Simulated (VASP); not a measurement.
# NaH (Fm-3m) in VASP: notebook

Runs on NaH. Level: revPBE+D4. Tasks: relaxation of cell and atoms.

All numbers are computed with VASP 6.6.1; they aren't measurements. Logs are shortened: lines on timing, memory, paths and dates and some standing lists are left out, and cuts for length are marked.

### 1 The cell of the first run

It takes space group Fm-3m (No. 225, cubic). The conventional cell has a = 4.880 Å, b = 4.880 Å, c = 4.880 Å, α = 90.00°, β = 90.00°, γ = 90.00°. Na (site symmetry m-3m) has 6 H at 2.44 Å within 3.2 Å. Within 3.2 Å of H (site symmetry m-3m) lie 6 Na at 2.44 Å.

### 2 Relaxation of cell and atoms, revPBE+D4

INCAR

```
PREC = Accurate ; ENCUT = 500
EDIFF = 1E-7 ; ISMEAR = 0
SIGMA = 0.01 ; LREAL = F
LASPH = T ; NELM = 120
ALGO = Normal ; ISIF = 3
LWAVE = F ; LCHARG = F
GGA = RE ; IVDW = 13
IBRION = 2 ; NSW = 80
EDIFFG = -0.01 ; GGA_COMPAT = F
NELMIN = 4
```

KPOINTS

```
Automatic mesh
0
Gamma
  7 7 7
```

POSCAR

```
NaH
1.0
    0.0000000000      2.4400000000      2.4400000000
    2.4400000000      0.0000000000      2.4400000000
    2.4400000000      2.4400000000      0.0000000000
Na H
1 1
Direct
    0.0000000000      0.0000000000      0.0000000000
    0.5000000000      0.5000000000      0.5000000000
```

Potentials or basis: VASP PAW PBE potentials, release 64 (Na_pv, H).

Run with:

```bash
> cat potpaw_PBE.64/Na_pv/POTCAR potpaw_PBE.64/H/POTCAR > POTCAR
> mpirun -np 1 vasp_std > vasp.out
```

OUTCAR:

```text
PREC = Accurate
   ENCUT = 500
   EDIFF = 1E-7
   ISMEAR = 0
   LREAL = F
   LASPH = T
   NELM = 120
   ISIF = 3
   GGA = RE
   IVDW = 13
   IBRION = 2
   NSW = 80
   EDIFFG = -0.01
   NELMIN = 4

 ion  position               nearest neighbor table
   1  0.000  0.000  0.000-
   2  0.500  0.500  0.500-

  LATTYP: Found a face centered cubic cell.
 ALAT       =     4.8800000000

  Lattice vectors:

 A1 = (   0.0000000000,   2.4400000000,   2.4400000000)
 A2 = (   2.4400000000,   0.0000000000,   2.4400000000)
 A3 = (   2.4400000000,   2.4400000000,   0.0000000000)

Analysis of symmetry for initial positions (statically):
=====================================================================
 Subroutine PRICEL returns:
 Original cell was already a primitive cell.

 Routine SETGRP: Setting up the symmetry group for a
 face centered cubic supercell.

 Subroutine GETGRP returns: Found 48 space group operations
 (whereof 48 operations were pure point group operations)
 out of a pool of 48 trial point group operations.

The static configuration has the point symmetry O_h .

Analysis of symmetry for dynamics (positions and initial velocities):
=====================================================================
 Subroutine PRICEL returns:
 Original cell was already a primitive cell.

 Routine SETGRP: Setting up the symmetry group for a
 face centered cubic supercell.

 Subroutine GETGRP returns: Found 48 space group operations
 (whereof 48 operations were pure point group operations)
 out of a pool of 48 trial point group operations.

The dynamic configuration has the point symmetry O_h .

 Subroutine INISYM returns: Found 48 space group operations
 (whereof 48 operations are pure point group operations),
 and found     1 'primitive' translations

----------------------------------------------------------------------------------------

                                     Primitive cell

  volume of cell :      29.0536

  direct lattice vectors                    reciprocal lattice vectors
     0.000000000  2.440000000  2.440000000    -0.204918033  0.204918033  0.204918033
     2.440000000  0.000000000  2.440000000     0.204918033 -0.204918033  0.204918033
     2.440000000  2.440000000  0.000000000     0.204918033  0.204918033 -0.204918033

  length of vectors
     3.450681092  3.450681092  3.450681092     0.354928444  0.354928444  0.354928444
[... 40 lines left out ...]
  0.285714  0.000000  0.000000      8.000000
  0.428571  0.000000  0.000000      8.000000
  0.142857  0.142857  0.000000      6.000000
  0.285714  0.142857  0.000000     24.000000
[... 12 lines left out ...]
 -0.428571  0.428571  0.142857     24.000000
 -0.285714  0.428571  0.142857     24.000000
   k-points           NKPTS =     20   k-points in BZ     NKDIM =     20   number of bands    NBANDS=      8
   number of dos      NEDOS =    301   number of ions     NIONS =      2
   total plane-waves  NPLWV =  21952
   dimension x,y,z NGX =    28 NGY =   28 NGZ =   28
   dimension x,y,z NGXF=    56 NGYF=   56 NGZF=   56
   ions per type =               1   1
   NGX,Y,Z   is equivalent  to a cutoff of  13.49, 13.49, 13.49 a.u.
   NGXF,Y,Z  is equivalent  to a cutoff of  26.98, 26.98, 26.98 a.u.
 SYSTEM =  unknown system
   PREC   = accura    normal or accurate (medium, high low for compatibility)
   ISTART =      0    job   : 0-new  1-cont  2-samecut
   ICHARG =      2    charge: 1-file 2-atom 10-const
   ISPIN  =      1    spin polarized calculation?
   LNONCOLLINEAR =      F non collinear calculations
   LSORBIT =      F    spin-orbit coupling
   LASPH  =      T    aspherical Exc in radial PAW
   ENCUT  =  500.0 eV  36.75 Ry    6.06 a.u.   6.29  6.29  6.29*2*pi/ulx,y,z
   NELM   =    120;   NELMIN=  4; NELMDL= -5     # of ELM steps
   EDIFF  = 0.1E-06   stopping-criterion for ELM
   LREAL  =      F    real-space projection
   EDIFFG = -.1E-01   stopping-criterion for IOM
   NSW    =     80    number of steps for IOM
   IBRION =      2    ionic relax: 0-MD 1-quasi-New 2-CG
   NFREE  =      1    steps in history (QN), initial steepest desc. (CG)
   ISIF   =      3    stress and relaxation
   ISYM   =      2    0-nonsym 1-usesym 2-fastsym
   POTIM  = 0.5000    time-step for ionic-motion
   TEBEG  =    0.0;   TEEND  =   0.0 temperature during run
   PSTRESS=    0.0 pullay stress
   NELECT =       8.0000    total number of electrons
   NUPDOWN=      -1.0000    fix difference up-down
   EMIN   =  10.00;   EMAX   =-10.00  energy-range for DOS
   EFERMI =   0.00;   METHOD = LEGACY
   ISMEAR =     0;   SIGMA  =   0.01  broadening in eV -4-tet -1-fermi 0-gaus
   EFERMI_NEDOS =   21; number of points for ismear=-14 and -15
   IALGO  =     38    algorithm
   IMIX   =      4    mixing-type and parameters
     AMIX     =   0.40;   BMIX     =  1.00
     AMIX_MAG =   1.60;   BMIX_MAG =  1.00
  volume/ion in A,a.u.               =      14.53        98.03
  Fermi-wavevector in a.u.,A,eV,Ry     =   1.065054  2.012660 15.433636  1.134340
  Thomas-Fermi vector in A             =   2.200593
   LORBIT       =      0    0 simple, 1 ext, 2 COOP (PROOUT), +10 PAW based schemes
   GGA     = RE    functional components
   LHFCALC =     F    Hartree Fock is set to
   AEXX    =    0.0000 exact exchange contribution
   IVDW    =    13    specifies the selected vdW correction
   LEPSILON=     F    determine dielectric tensor
   LRPA    =     F    only Hartree local field effects (RPA)
 conjugate gradient relaxation of ions
 non-spin polarized calculation
 Gauss-broadening in eV      SIGMA  =   0.01
  energy-cutoff  :      500.00
  volume of cell :       29.05
 maximum number of plane-waves:       754
 NGX is ok and might be reduce to    28

--------------------------------------- Ionic step        1  -------------------------------------------

 number of electron       8.0000008 magnetization

 Free energy of the ion-electron system (eV)
  ---------------------------------------------------
  ext. energy  EPLUGINS =         0.00000000
  ---------------------------------------------------
  free energy    TOTEN  =        -4.98520766 eV

  energy without entropy =       -4.98520766  energy(sigma->0) =       -4.98520766

------------------------ aborting loop because EDIFF is reached ----------------------------------------

  DFT-D4 for vdW energy calculation

  Edisp (eV):   -0.21529
[... 111 lines left out ...]
--------------------------------------- Ionic step        4  -------------------------------------------

 number of electron       8.0000000 magnetization

 Free energy of the ion-electron system (eV)
  ---------------------------------------------------
  ext. energy  EPLUGINS =         0.00000000
  ---------------------------------------------------
  free energy    TOTEN  =        -4.98183521 eV

  energy without entropy =       -4.98183521  energy(sigma->0) =       -4.98183521

 E-fermi :  -1.0115     XC(G=0):  -7.5176

 val. band max:       -1.1255707831   @ k =  -0.2857   0.4286   0.1429
 cond. band min:       3.2797262119   @ k =   0.4286   0.0000   0.0000
 fundamental gap:      4.4052969949
 Fermi energy:        -1.0115257280

 k-point     1 :       0.0000    0.0000    0.0000
  band No.  band energies     occupation
      1     -23.1467      2.00000
      2     -23.1467      2.00000
      3     -23.1467      2.00000
      4      -4.5683      2.00000
      5       9.4297      0.00000
      6      14.7357      0.00000
      7      14.7357      0.00000
      8      14.7357      0.00000
[... 240 lines left out ...]
  FREE ENERGIE OF THE ION-ELECTRON SYSTEM (eV)
  ---------------------------------------------------
  free  energy   TOTEN  =        -5.2017437538 eV

  energy  without entropy=       -5.2017437538  energy(sigma->0) =       -5.20174375

 reached required accuracy - stopping structural energy minimisation
```

OSZICAR:

```text
N       E                     dE             d eps       ncg     rms          rms(c)
DAV:   1     0.170406668030E+02    0.17041E+02   -0.46485E+03   320   0.959E+02
DAV:   2    -0.499914473838E+01   -0.22040E+02   -0.22040E+02   360   0.132E+02
DAV:   3    -0.542248057484E+01   -0.42334E+00   -0.42334E+00   448   0.247E+01
[... 32 lines left out ...]
DAV:   3    -0.498185592178E+01    0.30372E-03   -0.51924E-04   320   0.470E-01    0.115E-02
DAV:   4    -0.498183566470E+01    0.20257E-04   -0.18571E-05   352   0.960E-02    0.147E-03
DAV:   5    -0.498183531270E+01    0.35201E-06   -0.17601E-07   280   0.774E-03    0.491E-04
DAV:   6    -0.498183518565E+01    0.12705E-06   -0.79809E-08   176   0.543E-03    0.129E-04
DAV:   7    -0.498183521139E+01   -0.25749E-07   -0.58703E-09   168   0.130E-03
   4 F= -.52017438E+01 E0= -.52017438E+01  d E =-.124320E-02
```

It took 24 s on 1 thread of Intel Xeon Platinum 8259CL at 2.50GHz (Skylake/Cascade Lake), shared host; peak memory 0.15 GiB.

Results:

```yaml
Free_energy: -5.2017 eV
Relaxed_volume: 14.16 Å³/atom
Relaxed_cell: a = 3.421 Å, b = 3.421 Å, c = 3.421 Å, α = 60.00°, β = 60.00°, γ = 60.00°
Space_group_after_relaxing_to_0.1_Å: Fm-3m (No. 225)
Energy_gained_by_relaxing: 0.6 meV/atom
Ionic_steps: 4
Pressure_after_relaxing: 0.0 GPa
Band_gap_on_the_k_mesh: 4.41 eV (least direct gap 5.01 eV)
Dispersion_energy_per_atom: -0.110 eV
```

Step by step:
| step | energy change (eV) | largest force (eV/Å) | pressure (GPa) | volume (Å³) |
| --- | --- | --- | --- | --- |
| 1 | 0.0000 | 0.0000 | -0.53 | 29.05 |
| 2 | -0.0006 | 0.0000 | -0.39 | 28.85 |
| 3 | -0.0012 | 0.0000 | -0.12 | 28.48 |
| 4 | -0.0012 | 0.0000 | 0.00 | 28.32 |

Final structure:
```
Na H
1.0
     0.00000    2.41923    2.41923
     2.41923    0.00000    2.41923
     2.41923    2.41923    0.00000
Na H
1 1
Cartesian
  4.8385 2.4192 2.4192
  2.4192 2.4192 2.4192
```

Caveat: the PAW data sets were made with another functional, which shifts forces and pressure a little; an odd mesh through Γ misses points on the zone boundary, where band edges can lie.

[end of part 1 of 2]
